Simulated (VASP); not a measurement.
A run of VASP 6.6.1 is set up as follows.

The input INCAR:

```
SYSTEM = MgS
ALGO     = Normal         ! electronic algorithm
EDIFF    = 1E-6           ! SCF threshold, eV
ENCUT    = 600            ! plane-wave cutoff, eV
GGA      = PS             ! functional
GGA_COMPAT= .False.      
ISIF     = 2              ! what is computed and relaxed
ISMEAR   = 0              ! smearing method
LASPH    = .True.         ! aspherical terms in the spheres
LCHARG   = .True.         ! write CHGCAR
LELF     = .True.         ! ELF
LREAL    = .False.        ! projectors in reciprocal space
LVHAR    = .True.       
LWAVE    = .False.        ! write WAVECAR
NBANDS   = 16             ! bands
NELM     = 120            ! most SCF steps
PREC     = Accurate       ! precision mode
SIGMA    = 0.1            ! smearing width, eV
```

KPOINTS

```
k-points
0
Gamma
  4 4 4
  0 0 0
```

File POSCAR:

```
MgS
1.0
    4.0132672486      0.0000000000      0.0000000000
    0.0000000000      5.6756169725      0.0000000000
    0.0000000000      0.0000000000      3.9762853872
Mg S
2 2
Direct
    0.0000000000      0.0000000000      0.0000000000
    0.5000000000      0.5000000000      0.5000000000
    0.0000000000      0.2500000000      0.5000000000
    0.5000000000      0.7500000000      0.0000000000
```

Potentials or basis: VASP PAW PBE potentials, release 64 (Mg, S).

Command:

```bash
$ cat potpaw_PBE.64/Mg/POTCAR potpaw_PBE.64/S/POTCAR > POTCAR
$ mpirun -np 1 vasp_std > vasp.out
```

Question: Predict the largest force.

Answer: 0.056 eV/Å.

Question: What does it give for the band gap on the k mesh?

Answer: 3.28 eV.

Forces on the atoms (eV/Å):
```
Mg   0.000 -0.056  0.000
Mg   0.000 -0.056  0.000
S    0.000  0.056  0.000
S    0.000  0.056  0.000
```

Caveat: the PAW data sets were made with another functional, which shifts forces and pressure a little. A k mesh can miss the band edges.

Timing: the PBEsol single point behind this (4 atoms in its input) took 32 s on one MPI rank of Intel Xeon 8481C. The host was shared, so the time is rough.
